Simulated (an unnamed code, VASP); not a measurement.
# Ag: VASP beside the unnamed code

```
Ag
1.0
     2.86746    0.00000    0.00000
    -1.43373    2.48330    0.00000
     0.28095    0.00000    9.36508
Ag
4
Direct
  0.00000 0.00000 0.00000
  0.00000 0.00000 0.50000
  0.33333 0.66667 0.25000
  0.66667 0.33333 0.75000
```

Change from the starting cell: shear of c along a, cell held, atoms relaxed: +3.0 %.

Alike in both runs: functional PBEsol; k mesh 24 × 24 × 6; occupations gaussian, width 0.1 eV; no spin polarisation.

The unnamed code relaxed the structure, and its values are those at the end. VASP's run is a single point on that final structure, the one shown.

```csv
,VASP,unnamed code
version,VASP 6.6.1,unnamed code
potentials or method,"VASP PAW PBE potentials, release 64 (Ag)","scalar-relativistic, plane waves, PAW"
plane-wave cutoff (eV),520,420
valence electrons in the cell,44,76
```

VASP gave:

| Quantity | Value |
| --- | --- |
| gap on the k mesh at the Fermi level (eV) | none |
| pressure (GPa) | -0.2 |

Task: Which values does the unnamed code return?

Result: gap on the k mesh at the Fermi level (eV): none; pressure (GPa): 0.0.

VASP's potentials were made for PBE, not for PBEsol. A gap of «none» marks a metal or a gap that the smearing closes. VASP's potentials hold 44 valence electrons a cell and the unnamed code's 76, so a difference there can come from the potentials and not from the codes. The unnamed code's warnings: stress scf threshold loose.

Time and hardware:

|  | VASP | unnamed code |
| --- | --- | --- |
| wall time | not given | 173 s |
| run on | 1 core | 1 thread |
| processor | Intel Xeon Platinum 8559C (Emerald Rapids) | Arm Neoverse V2 |
| launch command | `mpirun -np 1 vasp_std > vasp.out` | `dft run input.yaml --threads 1 --pin off --max-ram 2560MiB --backend cpu --events-out ev --progress --plain --runs-dir out` |

Each time is that of a single run on a shared host, so it is rough. The unnamed code's time covers its whole relaxation, of 2 steps. The unnamed code was a development build. These times show the scale of the cost.
